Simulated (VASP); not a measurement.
# TiH (P6_3/mmc) in VASP: further runs, part 2 of 2

VASP 6.6.1. The steps go on from the part before.

## 3. Single point, r2SCAN

Contents of POSCAR:

```
TiH
1.0
    2.8775815200      0.0000000000      0.0000000000
   -1.4387907600      2.4920587000      0.0000000000
    0.0000000000      0.0000000000      5.2632940000
Ti H
2 2
Direct
    0.0000000000      0.0000000000      0.0000000000
    0.0000000000      0.0000000000      0.5000000000
    0.6666666675      0.3333333280      0.7500000000
    0.3333333305      0.6666666680      0.2500000000
```

Contents of INCAR.step1:

```
SYSTEM = TiH
  PREC = Accurate
  ENCUT = 550
  ISMEAR = -1
  SIGMA = 0.15
  LREAL = .FALSE.
  LASPH = .TRUE.
  NELM = 120
  NBANDS = 21
  GGA = PE
  ALGO = Normal
  EDIFF = 1E-5
  LWAVE = .TRUE.
  LCHARG = .FALSE.
  GGA_COMPAT = .FALSE.
```

Contents of INCAR.step2:

```
SYSTEM = TiH
  PREC = Accurate
  ENCUT = 550
  EDIFF = 1E-6
  ISMEAR = -1
  SIGMA = 0.15
  LREAL = .FALSE.
  LASPH = .TRUE.
  NELM = 120
  ALGO = Normal
  ISIF = 2
  LWAVE = .FALSE.
  LCHARG = .FALSE.
  METAGGA = R2SCAN
  LMIXTAU = .TRUE.
  NBANDS = 21
  ISTART = 1
  GGA_COMPAT = .FALSE.
```

Contents of KPOINTS:

```
regular mesh
0
G
  11 11 5
  0 0 0
```

Potentials or basis: VASP PAW PBE potentials, release 64 (Ti_sv, H).

Command:

```bash
$ cat potpaw_PBE.64/Ti_sv/POTCAR potpaw_PBE.64/H/POTCAR > POTCAR
$ cp INCAR.step1 INCAR
$ mpirun -np 1 vasp_std > vasp.out
$ cp INCAR.step2 INCAR
$ mpirun -np 1 vasp_std > vasp.out
```

OUTCAR:

```text
SYSTEM = TiH
   PREC = Accurate
   ENCUT = 550
   EDIFF = 1E-6
   ISMEAR = -1
   LREAL = .FALSE.
   LASPH = .TRUE.
   NELM = 120
   ISIF = 2
   METAGGA = R2SCAN
   ISTART = 1

 ion  position               nearest neighbor table
   1  0.000  0.000  0.000-   2 2.63   2 2.63
   2  0.000  0.000  0.500-   1 2.63   1 2.63
   3  0.667  0.333  0.750-
   4  0.333  0.667  0.250-

  LATTYP: Found a hexagonal cell.
 ALAT       =     2.8775815200
 C/A-ratio  =     1.8290685992

  Lattice vectors:

 A1 = (   2.8775815200,   0.0000000000,   0.0000000000)
 A2 = (  -1.4387907600,   2.4920587000,   0.0000000000)
 A3 = (   0.0000000000,   0.0000000000,   5.2632940000)

Analysis of symmetry for initial positions (statically):
=====================================================================
 Subroutine PRICEL returns:
 Original cell was already a primitive cell.

 Routine SETGRP: Setting up the symmetry group for a
 hexagonal supercell.

 Subroutine GETGRP returns: Found 24 space group operations
 (whereof 12 operations were pure point group operations)
 out of a pool of 24 trial point group operations.

The static configuration has the point symmetry D_3d.
 The point group associated with its full space group is D_6h.

Analysis of symmetry for dynamics (positions and initial velocities):
=====================================================================
 Subroutine PRICEL returns:
 Original cell was already a primitive cell.

 Routine SETGRP: Setting up the symmetry group for a
 hexagonal supercell.

 Subroutine GETGRP returns: Found 24 space group operations
 (whereof 12 operations were pure point group operations)
 out of a pool of 24 trial point group operations.

[... 118 lines left out ...]
   EMIN   =  10.00;   EMAX   =-10.00  energy-range for DOS
   EFERMI =   0.00;   METHOD = LEGACY
   ISMEAR =    -1;   SIGMA  =   0.15  broadening in eV -4-tet -1-fermi 0-gaus
   EFERMI_NEDOS =   21; number of points for ismear=-14 and -15
   IALGO  =     38    algorithm
   IMIX   =      4    mixing-type and parameters
     AMIX     =   0.40;   BMIX     =  1.00
     AMIX_MAG =   1.60;   BMIX_MAG =  1.00
  volume/ion in A,a.u.               =       9.44        63.68
  Fermi-wavevector in a.u.,A,eV,Ry     =   1.445833  2.732228 28.442065  2.090433
  Thomas-Fermi vector in A             =   2.563970
   LORBIT       =      0    0 simple, 1 ext, 2 COOP (PROOUT), +10 PAW based schemes
   METAGGA = R2SCAN    functional components
   LHFCALC =     F    Hartree Fock is set to
   AEXX    =    0.0000 exact exchange contribution
   IVDW    =     0    specifies the selected vdW correction
   LEPSILON=     F    determine dielectric tensor
   LRPA    =     F    only Hartree local field effects (RPA)
 non-spin polarized calculation
  energy-cutoff  :      550.00
  volume of cell :       37.74
 maximum number of plane-waves:      1125
 NGX is ok and might be reduce to    24

 number of electron      25.9999992 magnetization

 Free energy of the ion-electron system (eV)
  ---------------------------------------------------
  ext. energy  EPLUGINS =         0.00000000
  ---------------------------------------------------
  free energy    TOTEN  =       -33.57887328 eV

  energy without entropy =      -33.42038640  energy(sigma->0) =      -33.49962984

 E-fermi :   8.7417     XC(G=0): -12.5615

 val. band max:        8.7140309982   @ k =   0.3636   0.1818   0.4000
 cond. band min:       8.7444699669   @ k =   0.2727   0.2727   0.0000
 fundamental gap:      0.0304389688
 Fermi energy:         8.7416587409

 k-point     1 :       0.0000    0.0000    0.0000
  band No.  band energies     occupation
      1     -50.4255      2.00000
      2     -50.2862      2.00000
      3     -26.1109      2.00000
      4     -25.3454      2.00000
      5     -25.3454      2.00000
      6     -25.2597      2.00000
[... 565 lines left out ...]
     20      12.0787      0.00000
     21      15.4614      0.00000

 [... further k-points ...]

------------------------ aborting loop because EDIFF is reached ----------------------------------------

  FORCE on cell =-STRESS in cart. coord.  units (eV):
  Direction    XX          YY          ZZ          XY          YZ          ZX
  --------------------------------------------------------------------------------------
  -------------------------------------------------------------------------------------
  Total       -0.3843497     -0.3843497     -0.0416710     -0.0000000      0.0000000      0.0000000
  in kB      -16.3152462    -16.3152462     -1.7688903     -0.0000000      0.0000000      0.0000000
  external PRESSURE =     -11.4664609 kB  Pullay stress =       0.0000000 kB

 VOLUME and BASIS-vectors are now :
 -----------------------------------------------------------------------------
  energy-cutoff  :      550.00
  volume of cell :       37.74
      direct lattice vectors                 reciprocal lattice vectors
     2.877581520  0.000000000  0.000000000     0.347514047  0.200637328  0.000000000
    -1.438790760  2.492058700  0.000000000     0.000000000  0.401274657  0.000000000
     0.000000000  0.000000000  5.263294000     0.000000000  0.000000000  0.189995087

 POSITION                                       TOTAL-FORCE (eV/Angst)
 -----------------------------------------------------------------------------------
      0.00000      0.00000      0.00000         0.000000      0.000000     -0.000000
      0.00000      0.00000      2.63165         0.000000      0.000000     -0.000000
      1.43879      0.83069      3.94747         0.000000     -0.000000      0.000000
     -0.00000      1.66137      1.31582        -0.000000      0.000000     -0.000000
 -----------------------------------------------------------------------------------
    total drift:                                0.000000      0.000000     -0.000000

  FREE ENERGIE OF THE ION-ELECTRON SYSTEM (eV)
  ---------------------------------------------------
  free  energy   TOTEN  =       -33.5788732843 eV

  energy  without entropy=      -33.4203863991  energy(sigma->0) =      -33.49962984
```

It took 2 min on 1 thread of Intel Xeon (Emerald Rapids), shared host; peak memory 0.19 GiB.

Results:

```yaml
Free_energy: -33.5789 eV
Pressure: -1.1 GPa
Band_gap_on_the_k_mesh: zero (bands 13 and 14 overlap by 1.37 eV)
```

Stress tensor (GPa, compression positive):
```
-1.63  0.00  0.00
 0.00 -1.63  0.00
 0.00  0.00 -0.18
```

Caveat: the PAW data sets were made with another functional, which shifts forces and pressure a little.

## 4. Single point, r2SCAN

POSCAR is that of step 3.

Contents of INCAR.step1:

```
SYSTEM = TiH
PREC = Accurate
ENCUT = 550
ISMEAR = -1
SIGMA = 0.15
LREAL = .False.
LASPH = .True.
NELM = 120
NBANDS = 21
GGA = PE
ALGO = Normal
EDIFF = 1E-5
LWAVE = .True.
LCHARG = .False.
GGA_COMPAT = .False.
```

Contents of INCAR.step2:

```
SYSTEM = TiH
PREC = Accurate
ENCUT = 550
EDIFF = 1E-6
ISMEAR = -1
SIGMA = 0.15
LREAL = .False.
LASPH = .True.
NELM = 120
ALGO = Normal
ISIF = 2
LWAVE = .False.
LCHARG = .True.
METAGGA = R2SCAN
LMIXTAU = .True.
LELF = .True.
LVHAR = .True.
NBANDS = 21
ISTART = 1
GGA_COMPAT = .False.
```

Contents of KPOINTS:

```
regular mesh
0
Gamma
  6 6 3
  0 0 0
```

Command:

```bash
$ cat potpaw_PBE.64/Ti_sv/POTCAR potpaw_PBE.64/H/POTCAR > POTCAR
$ cp INCAR.step1 INCAR
$ mpirun -np 1 vasp_std > vasp.out
$ cp INCAR.step2 INCAR
$ mpirun -np 1 vasp_std > vasp.out
```

Wall time 76 s (1 thread of Intel Xeon 8481C, shared host); peak memory 0.17 GiB.

The run converged. Its results:

```
Free energy            : -33.5957 eV
Pressure               : -0.6 GPa
Band gap on the k mesh : zero (bands 13 and 14 overlap by 1.15 eV)
```

Stress tensor (GPa, compression positive):
```
-1.06  0.00  0.00
 0.00 -1.06  0.00
 0.00  0.00  0.18
```

Levels at points of the mesh, in eV from the Fermi level:
```tsv
k point	band 9	band 10	band 11	band 12	band 13	band 14	band 15	band 16	band 17	band 18
(0.00, 0.00, 0.00)	-9.95	-6.18	-2.83	-1.74	0.65	0.65	1.37	1.37	1.93	1.93
(0.50, 0.00, 0.00)	-7.06	-5.38	-3.17	-1.27	-1.18	0.98	2.27	2.98	3.67	3.74
```

Caveat: the k points lie up to 0.42 Å⁻¹ apart, too coarse for converged energies and pressures of a metal; the PAW data sets were made with another functional, which shifts forces and pressure a little.

## 5. Summary

| k mesh | gap on the mesh (eV) | pressure (GPa) |
| --- | --- | --- |
| 3 × 3 × 2 | none | -0.9 |
| 11 × 11 × 5 | none | -1.1 |
| 6 × 6 × 3 | none | -0.6 |

Alike in all rows: task single point; level r2SCAN; potentials or basis VASP PAW PBE potentials, release 64 (Ti_sv, H); no spin polarisation; cell as given; cutoff (eV) 550; smearing fermi-dirac 0.15 eV.

Caveats: some runs use coarse meshes; the PAW data sets were made with another functional, which shifts forces and pressure a little.

Absolute energies hang on the potentials; compare differences alone.

The gap in the log of VASP goes by the Fermi energy; the results here count the filled bands.